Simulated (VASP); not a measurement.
# Ge (Imma) in VASP: single point with LDA

Aim: the single point of Ge with LDA.

Program: VASP 6.6.1. These are calculated values, not measurements. Logs are shortened: lines on timing, memory, paths and dates and some standing lists are left out, and cuts for length are marked.

## Step 1: The cell of the first run

The structure is orthorhombic, space group Imma (No. 74). Conventional cell: a = 3.975 Å, b = 3.975 Å, c = 5.621 Å, α = 90.00°, β = 90.00°, γ = 90.00°. Ge (site symmetry mm2) has 4 Ge at 2.36 to 2.51 Å within 3.1 Å.

## Step 2: Single point, LDA (atoms displaced along a vibrational mode)

The input, INCAR:

```
PREC = Accurate ; ENCUT = 520
EDIFF = 1E-6 ; ISMEAR = 0
SIGMA = 0.15 ; LREAL = F
LASPH = T ; NELM = 60
ALGO = Normal ; ISIF = 2
LWAVE = F ; LCHARG = T
LELF = T ; LVHAR = T
NBANDS = 21
```

The input, KPOINTS:

```
Automatic mesh
0
Gamma
  14 14 14
```

The input, POSCAR:

```
Ge
1.0
    0.0000000000      2.8107124513      2.8107124513
    2.8107124513      0.0000000000      2.8107124513
    2.8107124513      2.8107124513      0.0000000000
Ge
2
Direct
    0.5116696391      0.4883303609      0.4883303609
    0.7383303609      0.7616696391      0.7616696391
```

Potentials or basis: VASP PAW LDA potentials, release 64 (Ge_d).

The run is started by

```
> cat potpaw_LDA.64/Ge_d/POTCAR > POTCAR
> mpirun -np 1 vasp_std > vasp.out
```

OUTCAR:

```text
PREC = Accurate
   ENCUT = 520
   EDIFF = 1E-6
   ISMEAR = 0
   LREAL = F
   LASPH = T
   NELM = 60
   ISIF = 2

 ion  position               nearest neighbor table
   1  0.512  0.488  0.488-   2 2.36   2 2.36   2 2.51   2 2.51
   2  0.738  0.762  0.762-   1 2.36   1 2.36   1 2.51   1 2.51

  LATTYP: Found a face centered cubic cell.
 ALAT       =     5.6214249026

  Lattice vectors:

 A1 = (   0.0000000000,   2.8107124513,   2.8107124513)
 A2 = (   2.8107124513,   0.0000000000,   2.8107124513)
 A3 = (   2.8107124513,   2.8107124513,   0.0000000000)

Analysis of symmetry for initial positions (statically):
=====================================================================
 Subroutine PRICEL returns:
 Original cell was already a primitive cell.

 Routine SETGRP: Setting up the symmetry group for a
 face centered cubic supercell.

 Subroutine GETGRP returns: Found  8 space group operations
 (whereof  4 operations were pure point group operations)
 out of a pool of 48 trial point group operations.

The static configuration has the point symmetry C_2v.
 The point group associated with its full space group is D_2h.

Analysis of symmetry for dynamics (positions and initial velocities):
=====================================================================
 Subroutine PRICEL returns:
 Original cell was already a primitive cell.

 Routine SETGRP: Setting up the symmetry group for a
 face centered cubic supercell.

 Subroutine GETGRP returns: Found  8 space group operations
 (whereof  4 operations were pure point group operations)
 out of a pool of 48 trial point group operations.

The dynamic configuration has the point symmetry C_2v.
 The point group associated with its full space group is D_2h.

 Subroutine INISYM returns: Found  8 space group operations
 (whereof  4 operations are pure point group operations),
 and found     1 'primitive' translations

----------------------------------------------------------------------------------------

                                     Primitive cell

  volume of cell :      44.4098

  direct lattice vectors                    reciprocal lattice vectors
     0.000000000  2.810712451  2.810712451    -0.177890840  0.177890840  0.177890840
     2.810712451  0.000000000  2.810712451     0.177890840 -0.177890840  0.177890840
     2.810712451  2.810712451  0.000000000     0.177890840  0.177890840 -0.177890840

  length of vectors
     3.974947669  3.974947669  3.974947669     0.308115974  0.308115974  0.308115974

  position of ions in fractional coordinates (direct lattice)
     0.511669639  0.488330361  0.488330361
     0.738330361  0.761669639  0.761669639

  ion indices of the primitive-cell ions
   primitive index   ion index
                 1           1
                 2           2

----------------------------------------------------------------------------------------

 KPOINTS: Automatic mesh

Automatic generation of k-mesh.
 Grid dimensions read from file:
 generate k-points for:   14   14   14

 Generating k-lattice:

  Cartesian coordinates                     Fractional coordinates (reciprocal lattice)
    -0.012706489  0.012706489  0.012706489     0.071428571  0.000000000  0.000000000
     0.012706489 -0.012706489  0.012706489     0.000000000  0.071428571  0.000000000
     0.012706489  0.012706489 -0.012706489     0.000000000  0.000000000  0.071428571

  Length of vectors
     0.022008284  0.022008284  0.022008284

  Shift w.r.t. Gamma in fractional coordinates (k-lattice)
     0.000000000  0.000000000  0.000000000

 Subroutine IBZKPT returns following result:
 ===========================================

 Found    428 irreducible k-points:

 Following reciprocal coordinates:
            Coordinates               Weight
  0.000000  0.000000  0.000000      1.000000
  0.071429  0.000000  0.000000      4.000000
  0.000000  0.071429  0.000000      4.000000
  0.142857  0.000000  0.000000      4.000000
  0.000000  0.142857  0.000000      4.000000
  0.214286  0.000000  0.000000      4.000000
[... 16 lines left out ...]
  0.000000  0.214286  0.071429      4.000000
  0.071429  0.000000  0.214286      8.000000
 [... further k-points ...]
   k-points           NKPTS =    428   k-points in BZ     NKDIM =    428   number of bands    NBANDS=     21
   number of dos      NEDOS =    301   number of ions     NIONS =      2
   total plane-waves  NPLWV =  27000
   dimension x,y,z NGX =    30 NGY =   30 NGZ =   30
   dimension x,y,z NGXF=    60 NGYF=   60 NGZF=   60
   ions per type =               2
   NGX,Y,Z   is equivalent  to a cutoff of  12.55, 12.55, 12.55 a.u.
   NGXF,Y,Z  is equivalent  to a cutoff of  25.09, 25.09, 25.09 a.u.
 SYSTEM =  unknown system
   PREC   = accura    normal or accurate (medium, high low for compatibility)
   ISTART =      0    job   : 0-new  1-cont  2-samecut
   ICHARG =      2    charge: 1-file 2-atom 10-const
   ISPIN  =      1    spin polarized calculation?
   LNONCOLLINEAR =      F non collinear calculations
   LSORBIT =      F    spin-orbit coupling
   LASPH  =      T    aspherical Exc in radial PAW
   ENCUT  =  520.0 eV  38.22 Ry    6.18 a.u.   7.39  7.39  7.39*2*pi/ulx,y,z
   NELM   =     60;   NELMIN=  2; NELMDL= -5     # of ELM steps
   EDIFF  = 0.1E-05   stopping-criterion for ELM
   LREAL  =      F    real-space projection
   EDIFFG = 0.1E-04   stopping-criterion for IOM
   NSW    =      0    number of steps for IOM
   IBRION =     -1    ionic relax: 0-MD 1-quasi-New 2-CG
   NFREE  =      0    steps in history (QN), initial steepest desc. (CG)
   ISIF   =      2    stress and relaxation
   ISYM   =      2    0-nonsym 1-usesym 2-fastsym
   POTIM  = 0.5000    time-step for ionic-motion
   TEBEG  =    0.0;   TEEND  =   0.0 temperature during run
   PSTRESS=    0.0 pullay stress
   NELECT =      28.0000    total number of electrons
   NUPDOWN=      -1.0000    fix difference up-down
   EMIN   =  10.00;   EMAX   =-10.00  energy-range for DOS
   EFERMI =   0.00;   METHOD = LEGACY
   ISMEAR =     0;   SIGMA  =   0.15  broadening in eV -4-tet -1-fermi 0-gaus
   EFERMI_NEDOS =   21; number of points for ismear=-14 and -15
   IALGO  =     38    algorithm
   IMIX   =      4    mixing-type and parameters
     AMIX     =   0.40;   BMIX     =  1.00
     AMIX_MAG =   1.60;   BMIX_MAG =  1.00
  volume/ion in A,a.u.               =      22.20       149.85
  Fermi-wavevector in a.u.,A,eV,Ry     =   1.403787  2.652772 26.811869  1.970617
  Thomas-Fermi vector in A             =   2.526414
   LORBIT       =      0    0 simple, 1 ext, 2 COOP (PROOUT), +10 PAW based schemes
   GGA     = CA    functional components
   LHFCALC =     F    Hartree Fock is set to
   AEXX    =    0.0000 exact exchange contribution
   IVDW    =     0    specifies the selected vdW correction
   LEPSILON=     F    determine dielectric tensor
   LRPA    =     F    only Hartree local field effects (RPA)
 non-spin polarized calculation
 Gauss-broadening in eV      SIGMA  =   0.15
  energy-cutoff  :      520.00
  volume of cell :       44.41
 maximum number of plane-waves:      1243
 NGX is ok and might be reduce to    30
   NGX = 15   NGY = 15   NGZ = 15

 number of electron      27.9999999 magnetization

 Free energy of the ion-electron system (eV)
  ---------------------------------------------------
  ext. energy  EPLUGINS =         0.00000000
  ---------------------------------------------------
  free energy    TOTEN  =       -10.29547615 eV

  energy without entropy =      -10.29456088  energy(sigma->0) =      -10.29501852

 E-fermi :   5.0890     XC(G=0): -10.3816

 val. band max:        5.0299640222   @ k =   0.0714   0.0000   0.0000
 cond. band min:       5.0892598080   @ k =   0.0000  -0.1429   0.0714
 fundamental gap:      0.0592957858
 Fermi energy:         5.0889819339

 k-point     1 :       0.0000    0.0000    0.0000
  band No.  band energies     occupation
      1     -20.1044      2.00000
      2     -20.0879      2.00000
      3     -20.0432      2.00000
      4     -20.0429      2.00000
      5     -20.0356      2.00000
      6     -19.8327      2.00000
[... 13 lines left out ...]
     20      14.5061      0.00000
     21      14.5469      0.00000

 k-point     2 :       0.0714    0.0000    0.0000
  band No.  band energies     occupation
      1     -20.1063      2.00000
      2     -20.0887      2.00000
      3     -20.0424      2.00000
      4     -20.0402      2.00000
      5     -20.0326      2.00000
      6     -19.8339      2.00000
[... 13 lines left out ...]
     20      14.0418      0.00000
     21      14.0507      0.00000

 k-point     3 :       0.0000    0.0714    0.0000
  band No.  band energies     occupation
      1     -20.1078      2.00000
      2     -20.0902      2.00000
      3     -20.0556      2.00000
      4     -20.0298      2.00000
      5     -20.0289      2.00000
      6     -19.8363      2.00000
[... 13 lines left out ...]
     20      13.9133      0.00000
     21      14.0137      0.00000

 k-point     4 :       0.1429    0.0000    0.0000
  band No.  band energies     occupation
      1     -20.1105      2.00000
      2     -20.0904      2.00000
      3     -20.0396      2.00000
      4     -20.0336      2.00000
      5     -20.0254      2.00000
      6     -19.8374      2.00000
[... 13 lines left out ...]
     20      13.4858      0.00000
     21      13.5503      0.00000

 k-point     5 :       0.0000    0.1429    0.0000
  band No.  band energies     occupation
      1     -20.1162      2.00000
      2     -20.0944      2.00000
      3     -20.0655      2.00000
      4     -20.0170      2.00000
      5     -20.0146      2.00000
      6     -19.8442      2.00000
[... 13 lines left out ...]
     20      13.3326      0.00000
     21      13.3942      0.00000

 k-point     6 :       0.2143    0.0000    0.0000
  band No.  band energies     occupation
      1     -20.1152      2.00000
      2     -20.0916      2.00000
      3     -20.0350      2.00000
      4     -20.0257      2.00000
      5     -20.0163      2.00000
      6     -19.8440      2.00000
[... 13 lines left out ...]
     20      13.2526      0.00000
     21      13.4252      0.00000

 k-point     7 :       0.0000    0.2143    0.0000
  band No.  band energies     occupation
      1     -20.1254      2.00000
      2     -20.0990      2.00000
      3     -20.0723      2.00000
      4     -20.0036      2.00000
      5     -20.0020      2.00000
      6     -19.8524      2.00000
[... 13 lines left out ...]
     20      13.1465      0.00000
     21      13.1508      0.00000
[... 291 lines left out ...]
      1     -20.1147      2.00000
      2     -20.0960      2.00000
      3     -20.0650      2.00000
      4     -20.0203      2.00000
      5     -20.0106      2.00000
      6     -19.8518      2.00000
[... 13 lines left out ...]
     20      12.6423      0.00000
     21      14.1929      0.00000

 k-point    21 :       0.0714   -0.0714   -0.0714
  band No.  band energies     occupation
      1     -20.1092      2.00000
      2     -20.0915      2.00000
      3     -20.0465      2.00000
      4     -20.0350      2.00000
      5     -20.0203      2.00000
      6     -19.8388      2.00000
[... 13 lines left out ...]
     20      12.7660      0.00000
     21      14.2988      0.00000

 k-point    22 :       0.2143    0.0714    0.0000
  band No.  band energies     occupation
      1     -20.1176      2.00000
      2     -20.0920      2.00000
      3     -20.0431      2.00000
      4     -20.0200      2.00000
      5     -20.0126      2.00000
      6     -19.8559      2.00000
[... 13 lines left out ...]
     20      13.2083      0.00000
     21      14.1299      0.00000

 k-point    23 :       0.0000    0.2143    0.0714
  band No.  band energies     occupation
      1     -20.1235      2.00000
      2     -20.0904      2.00000
      3     -20.0636      2.00000
      4     -20.0154      2.00000
      5     -20.0046      2.00000
      6     -19.8509      2.00000
[... 13 lines left out ...]
     20      13.3796      0.00000
     21      13.8751      0.00000

 k-point    24 :       0.0714    0.0000    0.2143
  band No.  band energies     occupation
      1     -20.1222      2.00000
      2     -20.1028      2.00000
      3     -20.0724      2.00000
      4     -20.0077      2.00000
      5     -19.9961      2.00000
      6     -19.8626      2.00000
[... 13 lines left out ...]
     20      13.1141      0.00000
     21      13.8228      0.00000

 [... further k-points ...]

------------------------ aborting loop because EDIFF is reached ----------------------------------------

  FORCE on cell =-STRESS in cart. coord.  units (eV):
  Direction    XX          YY          ZZ          XY          YZ          ZX
  --------------------------------------------------------------------------------------
  -------------------------------------------------------------------------------------
  Total        0.0884584      0.3026113      0.3026113      0.0000000     -1.1788672      0.0000000
  in kB        3.1913198     10.9173293     10.9173293      0.0000000    -42.5300822      0.0000000
  external PRESSURE =       8.3419928 kB  Pullay stress =       0.0000000 kB

 VOLUME and BASIS-vectors are now :
 -----------------------------------------------------------------------------
  energy-cutoff  :      520.00
  volume of cell :       44.41
      direct lattice vectors                 reciprocal lattice vectors
     0.000000000  2.810712451  2.810712451    -0.177890840  0.177890840  0.177890840
     2.810712451  0.000000000  2.810712451     0.177890840 -0.177890840  0.177890840
     2.810712451  2.810712451  0.000000000     0.177890840  0.177890840 -0.177890840

 POSITION                                       TOTAL-FORCE (eV/Angst)
 -----------------------------------------------------------------------------------
      2.74511      2.81071      2.81071         1.458211     -0.000000     -0.000000
      4.28167      4.21607      4.21607        -1.458211      0.000000      0.000000
 -----------------------------------------------------------------------------------
    total drift:                                0.000000      0.000000      0.000000

  FREE ENERGIE OF THE ION-ELECTRON SYSTEM (eV)
  ---------------------------------------------------
  free  energy   TOTEN  =       -10.2954761529 eV

  energy  without entropy=      -10.2945608787  energy(sigma->0) =      -10.29501852
```

Run time: 7.2 min. Hardware: 1 thread of Intel Xeon 8259CL, shared host; peak memory 0.4 GiB.

What came out:

```yaml
Free_energy: -10.2955 eV
Pressure: 0.8 GPa
Largest_force: 1.458 eV/Å
Band_gap_on_the_k_mesh: zero (bands 14 and 15 overlap by 0.54 eV)
```

Forces in eV/Å, atoms in the order of the input:
```
Ge   1.458  0.000  0.000
Ge  -1.458  0.000  0.000
```

Stress tensor (GPa, compression positive):
```
 0.32  0.00  0.00
 0.00  1.09 -4.25
 0.00 -4.25  1.09
```

Caveat: the cell differs from its parent crystal (atoms displaced along a vibrational mode); semilocal functionals underestimate gaps, and a narrow one can read as zero; forces of over 1 eV/Å act on the atoms, so gaps and moduli don't describe the material at rest.

The gap in the log of VASP goes by the Fermi energy; the results here count the filled bands.